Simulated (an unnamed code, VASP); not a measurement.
**One calculation of VMoS4, two programs**

```xyz
6
Lattice="3.1786 0.0000 0.0000 -1.5893 2.7527 0.0000 0.0000 0.0000 13.9779" Properties=species:S:1:pos:R:3 pbc="T T T"
V     1.5893    0.9176    0.0000
Mo    0.0000    1.8352    6.9890
S     1.5893    0.9176    5.4247
S     0.0000    1.8352    1.4879
S     1.5893    0.9176    8.5532
S     0.0000    1.8352   12.4900
```

Alike in both runs: functional PBE; k mesh 6 × 6 × 2; occupations gaussian, width 0.1 eV; collinear spin.

The unnamed code relaxed the structure, and its values are those at the end. VASP's run is a single point on that final structure, the one shown.

```csv
,VASP,unnamed code
version,VASP 6.6.1,unnamed code
potentials or method,"VASP PAW PBE potentials, release 64 (V_sv, Mo_sv, S)","scalar-relativistic, plane waves, PAW"
plane-wave cutoff (eV),520,420
valence electrons in the cell,51,51
```

|  | VASP | unnamed code | unnamed code less VASP |
| --- | --- | --- | --- |
| gap on the k mesh at the Fermi level (eV) | none | none | - |
| pressure (GPa) | 0.2 | 0.3 | +0.07 |
| rms of the force components (eV/Å) | 0.007 | 0.006 | -0.0014 |
| net moment per atom (μB) | 0.15 | 0.15 | 0.000 |
| size of the moment on the site where the two differ most (μB) | 0.87 | 0.77 | -0.099 |

Site moments also hang on the region over which each program counts them. A gap of «none» marks a metal or a gap that the smearing closes. With one functional, cell and mesh, what is left measures potentials, basis and numerics.

The k mesh is coarse, so the values compare programs but aren't converged.

Run times:

|  | unnamed code | VASP |
| --- | --- | --- |
| wall time | 149 s | not given |
| run on | 1 thread | 1 core |
| processor | Intel Xeon at 2.5 GHz (Skylake/Cascade Lake) | AMD EPYC 7R43 (Zen 3) |
| launch command | `dft run input.yaml --threads 1 --pin off --max-ram 2560MiB --backend cpu --events-out ev --progress --plain --runs-dir out` | `mpirun -np 1 vasp_std > vasp.out` |

Each run was timed once on a shared host, so it is rough. The unnamed code's time covers its whole relaxation, of 5 steps. The unnamed code was a development build.
